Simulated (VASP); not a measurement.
# Ga15N17 (a cell with a defect) in VASP: single point with PBE

Aim: the single point of Ga15N17 (a cell with a defect) with PBE.

Everything below comes from runs of VASP 6.6.1. Logs are shortened: lines on timing, memory, paths and dates and some standing lists are left out, and cuts for length are marked.

### 1 The cell of the first run

The cell holds a defect, 32 atoms: a = 6.437 Å, b = 6.437 Å, c = 10.487 Å, α = 90.00°, β = 90.00°, γ = 120.00°.

### 2 Single point, PBE, collinear spin

INCAR reads:

```
SYSTEM = Ga15N17
  PREC = Accurate
  ENCUT = 520
  EDIFF = 1E-6
  ISMEAR = -1
  SIGMA = 0.01
  LREAL = Auto
  LASPH = .True.
  NELM = 200
  ALGO = Normal
  ISIF = 2
  LWAVE = .False.
  LCHARG = .False.
  ISPIN = 2
  MAGMOM = 0 0 0 0 0 0 0 0 0 0 0 0.03 0.01 0 0 -0.02 0 0.01 0 0 0.02 0.01 0 0.29 -0.02 0 0.01 0.05 0.03 0.01 0 0.01
  LORBIT = 11
  NUPDOWN = 1.0
  GGA = PE
  NELECT = 281.0
  NBANDS = 166
  GGA_COMPAT = .False.
```

KPOINTS reads:

```
regular mesh
0
Gamma
  1 1 1
  0 0 0
```

POSCAR reads:

```
Ga15N17
1.0
    6.4372426918      0.0000000000      0.0000000000
   -3.2186213459      5.5748157015      0.0000000000
    0.0000000000      0.0000000000     10.4870679887
Ga N
15 17
Direct
    0.3365056035      0.1650882474      0.2513800102
    0.1623956607      0.3273799700      0.5005065912
    0.3385426055      0.1654820734      0.7513665369
    0.1652268936      0.3306447900      1.0017884894
    0.3343561436      0.6628893571      0.2505732142
    0.2095832476      0.8624851026      0.5067681571
    0.3332095816      0.6584286870      0.7501769353
    0.1660758560      0.8318439257      0.9992375644
    0.8363716084      0.1637252821      0.2527634070
    0.8334093879      0.1634826086      0.7498848536
    0.6649588920      0.3284675257      0.9935039966
    0.8327501122      0.6615788041      0.2346387541
    0.6631664602      0.8551547241      0.5036944158
    0.8291105810      0.6522036117      0.7482802228
    0.6653343602      0.8320528183      0.9988962860
    0.3205836985      0.1611543805      0.4341319730
    0.1702467473      0.3333605658      0.1881496714
    0.3273841094      0.1623091680      0.9422006504
    0.1671793303      0.3274689670      0.6897414667
    0.3321492334      0.6637525873      0.4394933914
    0.1700625980      0.8307908384      0.1878518349
    0.3318529153      0.6635032323      0.9383169649
    0.1666973586      0.8285510633      0.6909722562
    0.7164666360      0.4477882647      0.4769491280
    0.8503157905      0.1532770284      0.4317926152
    0.6667023276      0.3262748463      0.1848166658
    0.8359832279      0.1619410958      0.9412168302
    0.6654802073      0.3231368120      0.7135015243
    0.7979801713      0.6481576762      0.4283832678
    0.6644573114      0.8303638395      0.1864301524
    0.8340345025      0.6676599516      0.9414131675
    0.6671827402      0.8272360069      0.6897118151
```

Potentials or basis: VASP PAW PBE potentials, release 64 (Ga_d, N).

Launch:

```console
> cat potpaw_PBE.64/Ga_d/POTCAR potpaw_PBE.64/N/POTCAR > POTCAR
> mpirun -np 1 vasp_gam > vasp.out
```

OUTCAR:

```text
SYSTEM = Ga15N17
   PREC = Accurate
   ENCUT = 520
   EDIFF = 1E-6
   ISMEAR = -1
   LREAL = Auto
   LASPH = .True.
   NELM = 200
   ISIF = 2
   ISPIN = 2
   LORBIT = 11
   NUPDOWN = 1.0
   GGA = PE
   NELECT = 281.0

 ion  position               nearest neighbor table
   1  0.337  0.165  0.251-  16 1.92  26 1.97  21 1.98  17 1.98
   2  0.162  0.327  0.501-  25 1.89  16 1.94  20 1.98  19 1.98
   3  0.339  0.165  0.751-  28 1.87  19 1.97  23 1.98  18 2.00
   4  0.165  0.331  0.002-  27 1.94  18 1.95  17 1.95  22 1.97
   5  0.334  0.663  0.251-  17 1.95  30 1.96  21 1.97  20 1.98
   6  0.210  0.862  0.507-  16 1.85  20 1.94  23 1.95
   7  0.333  0.658  0.750-  19 1.95  32 1.97  22 1.97  23 1.98
   8  0.166  0.832  0.999-  18 1.94  31 1.95  22 1.97  21 1.98
   9  0.836  0.164  0.253-  25 1.88  17 1.98  26 1.98  30 1.98
  10  0.833  0.163  0.750-  28 1.87  19 1.96  32 1.98  27 2.01
  11  0.665  0.328  0.994-  18 1.96  27 1.96  31 1.97  26 2.01
  12  0.833  0.662  0.235-  26 1.94  21 1.94  30 1.95  29 2.04
  13  0.663  0.855  0.504-  25 1.84  32 1.96  20 1.97  29 2.08
  14  0.829  0.652  0.748-  28 1.87  23 1.98  32 1.98  31 2.03
  15  0.665  0.832  0.999-  27 1.94  31 1.95  22 1.96  30 1.97
  16  0.321  0.161  0.434-   6 1.85   1 1.92   2 1.94
  17  0.170  0.333  0.188-   5 1.95   4 1.95   1 1.98   9 1.98
  18  0.327  0.162  0.942-   8 1.94   4 1.95  11 1.96   3 2.00
  19  0.167  0.327  0.690-   7 1.95  10 1.96   3 1.97   2 1.98
  20  0.332  0.664  0.439-   6 1.94  13 1.97   5 1.98   2 1.98
  21  0.170  0.831  0.188-  12 1.94   5 1.97   8 1.98   1 1.98
  22  0.332  0.664  0.938-  15 1.96   8 1.97   4 1.97   7 1.97
  23  0.167  0.829  0.691-   6 1.95  14 1.98   7 1.98   3 1.98
  24  0.716  0.448  0.477-  29 1.23
  25  0.850  0.153  0.432-  13 1.84   9 1.88   2 1.89
  26  0.667  0.326  0.185-  12 1.94   1 1.97   9 1.98  11 2.01
  27  0.836  0.162  0.941-  15 1.94   4 1.94  11 1.96  10 2.01
  28  0.665  0.323  0.714-   3 1.87  10 1.87  14 1.87
  29  0.798  0.648  0.428-  24 1.23  12 2.04  13 2.08
  30  0.664  0.830  0.186-  12 1.95   5 1.96  15 1.97   9 1.98
  31  0.834  0.668  0.941-   8 1.95  15 1.95  11 1.97  14 2.03
  32  0.667  0.827  0.690-  13 1.96   7 1.97  14 1.98  10 1.98

  LATTYP: Found a hexagonal cell.
 ALAT       =     6.4372426918
 C/A-ratio  =     1.6291242215

  Lattice vectors:

 A1 = (   6.4372426918,   0.0000000000,   0.0000000000)
 A2 = (  -3.2186213459,   5.5748157015,   0.0000000000)
 A3 = (   0.0000000000,   0.0000000000,  10.4870679887)

Analysis of symmetry for initial positions (statically):
=====================================================================
 Subroutine PRICEL returns:
 Original cell was already a primitive cell.

 Routine SETGRP: Setting up the symmetry group for a
 hexagonal supercell.

 Subroutine GETGRP returns: Found  1 space group operations
 (whereof  1 operations were pure point group operations)
 out of a pool of 24 trial point group operations.

The static configuration has the point symmetry C_1 .

Analysis of symmetry for dynamics (positions and initial velocities):
=====================================================================
 Subroutine PRICEL returns:
 Original cell was already a primitive cell.

 Routine SETGRP: Setting up the symmetry group for a
 hexagonal supercell.

 Subroutine GETGRP returns: Found  1 space group operations
 (whereof  1 operations were pure point group operations)
 out of a pool of 24 trial point group operations.

The dynamic configuration has the point symmetry C_1 .

Analysis of structural, dynamic, and magnetic symmetry:
=====================================================================
 Subroutine PRICEL returns:
 Original cell was already a primitive cell.

 Routine SETGRP: Setting up the symmetry group for a
 hexagonal supercell.

 Subroutine GETGRP returns: Found  1 space group operations
 (whereof  1 operations were pure point group operations)
 out of a pool of 24 trial point group operations.

The overall configuration has the point symmetry C_1 .

 Subroutine INISYM returns: Found  1 space group operations
 (whereof  1 operations are pure point group operations),
 and found     1 'primitive' translations

----------------------------------------------------------------------------------------

                                     Primitive cell

  volume of cell :     376.3436

[... 111 lines left out ...]
   ions per type =              15  17
   NGX,Y,Z   is equivalent  to a cutoff of  12.40, 12.40, 12.68 a.u.
   NGXF,Y,Z  is equivalent  to a cutoff of  24.79, 24.79, 25.36 a.u.
 SYSTEM =  Ga15N17
   PREC   = accura    normal or accurate (medium, high low for compatibility)
   ISTART =      0    job   : 0-new  1-cont  2-samecut
   ICHARG =      2    charge: 1-file 2-atom 10-const
   ISPIN  =      2    spin polarized calculation?
   LNONCOLLINEAR =      F non collinear calculations
   LSORBIT =      F    spin-orbit coupling
   LASPH  =      T    aspherical Exc in radial PAW
   ENCUT  =  520.0 eV  38.22 Ry    6.18 a.u.  11.97 11.97 19.50*2*pi/ulx,y,z
   NELM   =    200;   NELMIN=  2; NELMDL= -5     # of ELM steps
   EDIFF  = 0.1E-05   stopping-criterion for ELM
   LREAL  =      T    real-space projection
   EDIFFG = 0.1E-04   stopping-criterion for IOM
   NSW    =      0    number of steps for IOM
   IBRION =     -1    ionic relax: 0-MD 1-quasi-New 2-CG
   NFREE  =      0    steps in history (QN), initial steepest desc. (CG)
   ISIF   =      2    stress and relaxation
   ISYM   =      2    0-nonsym 1-usesym 2-fastsym
   POTIM  = 0.5000    time-step for ionic-motion
   TEBEG  =    0.0;   TEEND  =   0.0 temperature during run
   PSTRESS=    0.0 pullay stress
   NELECT =     281.0000    total number of electrons
   NUPDOWN=       1.0000    fix difference up-down
   EMIN   =  10.00;   EMAX   =-10.00  energy-range for DOS
   EFERMI =   0.00;   METHOD = LEGACY
   ISMEAR =    -1;   SIGMA  =   0.01  broadening in eV -4-tet -1-fermi 0-gaus
   EFERMI_NEDOS =   21; number of points for ismear=-14 and -15
   IALGO  =     38    algorithm
   IMIX   =      4    mixing-type and parameters
     AMIX     =   0.40;   BMIX     =  1.00
     AMIX_MAG =   1.60;   BMIX_MAG =  1.00
  volume/ion in A,a.u.               =      11.76        79.37
  Fermi-wavevector in a.u.,A,eV,Ry     =   1.485190  2.806603 30.011599  2.205790
  Thomas-Fermi vector in A             =   2.598633
   LORBIT       =     11    0 simple, 1 ext, 2 COOP (PROOUT), +10 PAW based schemes
   GGA     = PE    functional components
   LHFCALC =     F    Hartree Fock is set to
   AEXX    =    0.0000 exact exchange contribution
   IVDW    =     0    specifies the selected vdW correction
   LEPSILON=     F    determine dielectric tensor
   LRPA    =     F    only Hartree local field effects (RPA)
 spin polarized calculation
  energy-cutoff  :      520.00
  volume of cell :      376.34
 maximum number of plane-waves:      5057
 NGX is ok and might be reduce to    48
   NGX = 23   NGY = 23   NGZ = 39

 number of electron     280.9999973 magnetization       0.9999966

 Free energy of the ion-electron system (eV)
  ---------------------------------------------------
  ext. energy  EPLUGINS =         0.00000000
  ---------------------------------------------------
  free energy    TOTEN  =      -175.06104462 eV

  energy without entropy =     -175.06104462  energy(sigma->0) =     -175.06104462

 E-fermi :   6.0101     XC(G=0): -11.3568

 val. band max:        6.0728276398   @ k =   0.0000   0.0000   0.0000
 cond. band min:       6.7765387766   @ k =   0.0000   0.0000   0.0000
 fundamental gap:      0.7037111368
 Fermi energy:         6.3326240499

 spin component 1

 k-point     1 :       0.0000    0.0000    0.0000
  band No.  band energies     occupation
      1     -15.6268      1.00000
      2     -10.8652      1.00000
      3     -10.4662      1.00000
      4     -10.4385      1.00000
      5     -10.2750      1.00000
      6     -10.2194      1.00000
[... 144 lines left out ...]
    151       9.4617      0.00000
    152       9.6027      0.00000
 Fermi energy:         6.0100604865

 spin component 2

 k-point     1 :       0.0000    0.0000    0.0000
  band No.  band energies     occupation
      1     -15.2542      1.00000
      2     -10.8557      1.00000
      3     -10.4581      1.00000
      4     -10.4327      1.00000
      5     -10.2678      1.00000
      6     -10.2112      1.00000
[... 144 lines left out ...]
    151       9.4943      0.00000
    152       9.6514      0.00000
 [bands above 152 left out]

------------------------ aborting loop because EDIFF is reached ----------------------------------------

  FORCE on cell =-STRESS in cart. coord.  units (eV):
  Direction    XX          YY          ZZ          XY          YZ          ZX
  --------------------------------------------------------------------------------------
  -------------------------------------------------------------------------------------
  Total       27.9832458     28.2417235      6.6099545      0.2099821     -0.1931081      0.5636547
  in kB      119.1308359    120.2312321     28.1400311      0.8939400     -0.8221037      2.3996022
  external PRESSURE =      89.1673664 kB  Pullay stress =       0.0000000 kB

 VOLUME and BASIS-vectors are now :
 -----------------------------------------------------------------------------
  energy-cutoff  :      520.00
  volume of cell :      376.34
      direct lattice vectors                 reciprocal lattice vectors
     6.437242692  0.000000000  0.000000000     0.155346015  0.089689064  0.000000000
    -3.218621346  5.574815702  0.000000000     0.000000000  0.179378127  0.000000000
     0.000000000  0.000000000 10.487067989     0.000000000  0.000000000  0.095355537

 POSITION                                       TOTAL-FORCE (eV/Angst)
 -----------------------------------------------------------------------------------
      1.63481      0.92034      2.63624        -0.139331     -0.002142      0.539178
     -0.00833      1.82508      5.24885         0.392846     -0.606100      0.167396
      1.64666      0.92253      7.87963        -0.106458      0.127414      0.241498
     -0.00061      1.84328      0.01876         0.036176     -0.132873      0.300646
      0.01874      3.69549      2.62778        -0.067489      0.028891     -0.037438
     -1.42687      4.80820      5.31451         0.263645      0.335508      0.391710
[... 24 lines left out ...]
      3.21994      3.72208      9.87266         0.016499     -0.023681     -0.337033
      1.63226      4.61169      7.23305        -0.034731     -0.060295     -0.528476
 -----------------------------------------------------------------------------------
    total drift:                                0.006341     -0.005378      0.001576

  FREE ENERGIE OF THE ION-ELECTRON SYSTEM (eV)
  ---------------------------------------------------
  free  energy   TOTEN  =      -175.0610446193 eV

  energy  without entropy=     -175.0610446192  energy(sigma->0) =     -175.06104462

 total charge

# of ion       s       p       d       tot
------------------------------------------
    1        0.754   0.888  10.179  11.820
    2        0.751   0.904  10.199  11.854
    3        0.749   0.914  10.195  11.858
    4        0.757   0.910  10.188  11.855
    5        0.754   0.892  10.177  11.823
    6        0.822   0.841  10.148  11.810
[... 24 lines left out ...]
   31        1.192   2.575   0.000   3.767
   32        1.181   2.581   0.000   3.762
--------------------------------------------------
tot         31.938  56.908 152.726 241.572

 magnetization (x)

# of ion       s       p       d       tot
------------------------------------------
    1        0.001  -0.000   0.000   0.001
    2        0.000   0.002   0.001   0.003
    3        0.001   0.000   0.000   0.001
    4        0.001   0.001   0.000   0.002
    5        0.003   0.000   0.000   0.003
    6        0.000   0.002   0.001   0.003
[... 24 lines left out ...]
   31        0.001  -0.000   0.000   0.000
   32        0.000   0.007   0.000   0.007
--------------------------------------------------
tot          0.117   0.579   0.018   0.713
```

Wall time 11 min (1 thread of Intel Xeon 8481C, shared host); peak memory 0.57 GiB.

What came out:

- Free energy: -175.0610 eV
- Largest force: 1.595 eV/Å
- Net moment: 1.00 μB per cell
- Site moments: Ga +0.00, +0.08, +0.05, -0.00 (each value once); N -0.02, +0.00, +0.01, +0.02, +0.44, +0.05, +0.04 (each value once) μB
- Valence electrons inside the program's atomic spheres: Ga 11.82, 11.85, 11.86, 11.81, 11.84, 11.80, 11.87, 11.83 (each value once); N 3.73, 3.77, 3.78, 3.75, 3.76, 3.65, 3.88 (each value once)

Forces on the atoms (eV/Å):
```
Ga  -0.139 -0.002  0.539
Ga   0.393 -0.606  0.167
Ga  -0.106  0.127  0.241
Ga   0.036 -0.133  0.301
Ga  -0.067  0.029 -0.037
Ga   0.264  0.336  0.392
Ga  -0.016 -0.050  0.302
Ga  -0.009  0.033  0.297
Ga   0.012  0.051  0.109
Ga   0.000  0.083  0.356
Ga   0.075 -0.051  0.180
Ga  -0.030  0.041 -0.120
Ga   0.175  0.024  0.478
Ga  -0.093 -0.019  0.384
Ga   0.117  0.053  0.305
N   -0.518  0.335 -0.358
N   -0.031  0.199 -0.182
N    0.046 -0.068 -0.379
N   -0.023  0.069 -0.386
N   -0.351  0.831 -0.013
N   -0.003 -0.226 -0.180
N   -0.019  0.123 -0.449
N    0.007 -0.072 -0.763
N   -0.048  0.073 -0.958
N    0.521  0.196 -0.143
N    0.053  0.177 -0.441
N    0.014 -0.051 -0.357
N   -0.022  0.174  1.080
N   -0.180 -1.426  0.692
N   -0.039 -0.167 -0.193
N    0.016 -0.024 -0.337
N   -0.035 -0.060 -0.528
```

Caveat: the k points lie up to 1.13 Å⁻¹ apart, too coarse for converged energies, forces and pressures; the cell carries a net charge on a neutralising background, which shifts energy and pressure; the cell is charged against a uniform background, so pressure and absolute levels hang on convention; the standard files for N, O and F lose accuracy on very short bonds; the total moment is fixed, so each spin has its own Fermi level and the state may be an excited one.
